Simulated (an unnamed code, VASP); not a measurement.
**Al2Cu in VASP and in the unnamed code**

File INCAR:

```
SYSTEM = Al2Cu
ALGO     = Fast           ! electronic algorithm
EDIFF    = 1E-6           ! SCF threshold, eV
ENCUT    = 520            ! plane-wave cutoff, eV
GGA      = PS             ! functional
ISIF     = 2              ! what is computed and relaxed
ISMEAR   = 0              ! smearing method
LASPH    = .TRUE.         ! aspherical terms in the spheres
LCHARG   = .FALSE.        ! write CHGCAR
LREAL    = .FALSE.        ! projectors in reciprocal space
LWAVE    = .FALSE.        ! write WAVECAR
NBANDS   = 36             ! bands
NELM     = 80             ! most SCF steps
PREC     = Accurate       ! precision mode
SIGMA    = 0.15           ! smearing width, eV
```

The input KPOINTS:

```
k-points
0
G
  11 16 4
  0 0 0
```

Contents of POSCAR:

```
Al2Cu
1.0
    0.0000000000     -4.0841721958      0.0000000000
    0.0000000000      0.0000000000     -2.8463947559
   18.2525165873      0.0000000000      0.0000000000
Al Cu
6 3
Direct
    0.0000000000      0.5000000000      0.0559286625
    0.0000000000      0.5000000000      0.2796880645
    0.0000000000      0.5000000000      0.5034474664
    0.5000000000      0.5000000000      0.6153271674
    0.5000000000      0.5000000000      0.1678083635
    0.5000000000      0.5000000000      0.3915677655
    1.0000000000      0.0000000000      0.1678083635
    1.0000000000      0.0000000000      0.3915677655
    1.0000000000      0.0000000000      0.6153271674
```

Input for the unnamed code:

```yaml
crystal:
  lattice:
    - [0.0, -4.0841721958, 0.0]
    - [0.0, 0.0, -2.8463947559]
    - [18.2525165873, 0.0, 0.0]
  atoms:
    - { symbol: Al, position: [0.0, 0.5, 0.0559286625] }
    - { symbol: Al, position: [0.0, 0.5, 0.2796880645] }
    - { symbol: Al, position: [0.0, 0.5, 0.5034474664] }
    - { symbol: Al, position: [0.5, 0.5, 0.6153271674] }
    - { symbol: Al, position: [0.5, 0.5, 0.1678083635] }
    - { symbol: Al, position: [0.5, 0.5, 0.3915677655] }
    - { symbol: Cu, position: [1.0, 0.0, 0.1678083635] }
    - { symbol: Cu, position: [1.0, 0.0, 0.3915677655] }
    - { symbol: Cu, position: [1.0, 0.0, 0.6153271674] }
basis:
  ecutwfc: 420
kpoints:
  mp_grid: { grid: [11, 16, 4] }
hamiltonian:
  xc: pbesol
scf:
  occupations: { method: gaussian, width: 0.15 }
output:
  forces: true
  stress: true
  eigenvalues: true
```

Alike in both runs: task single point; functional PBEsol; k mesh 11 × 16 × 4; occupations gaussian, width 0.15 eV; no spin polarisation.

|  | VASP | unnamed code |
| --- | --- | --- |
| version | VASP 6.6.1 | unnamed code |
| potentials or method | VASP PAW PBE potentials, release 64 (Al, Cu) | scalar-relativistic, plane waves, PAW |
| plane-wave cutoff (eV) | 520 | 420 |
| valence electrons in the cell | 51 | 75 |

|  | VASP | unnamed code | unnamed code less VASP |
| --- | --- | --- | --- |
| gap on the k mesh at the Fermi level (eV) | none | none | - |
| rms of the force components (eV/Å) | 0.114 | 0.113 | -0.0017 |

VASP's potentials were made for PBE, not for PBEsol. Atom by atom the forces differ by 0.006 eV/Å (rms over components). A gap of «none» marks a metal or a gap that the smearing closes. VASP's potentials hold 51 valence electrons a cell and the unnamed code's 75, so a difference there can come from the potentials and not from the codes.

Time and hardware:

- unnamed code: 67 s of wall time on 2 threads of an Intel Xeon at 2.7 GHz, started by `dft run input.yaml --threads 2 --pin off --max-ram 5120MiB --backend cpu --events-out ev --progress --plain --runs-dir out`.

Each run was timed once on a shared host, so it is rough. A run may also have computed things that aren't shown. The unnamed code was a development build.
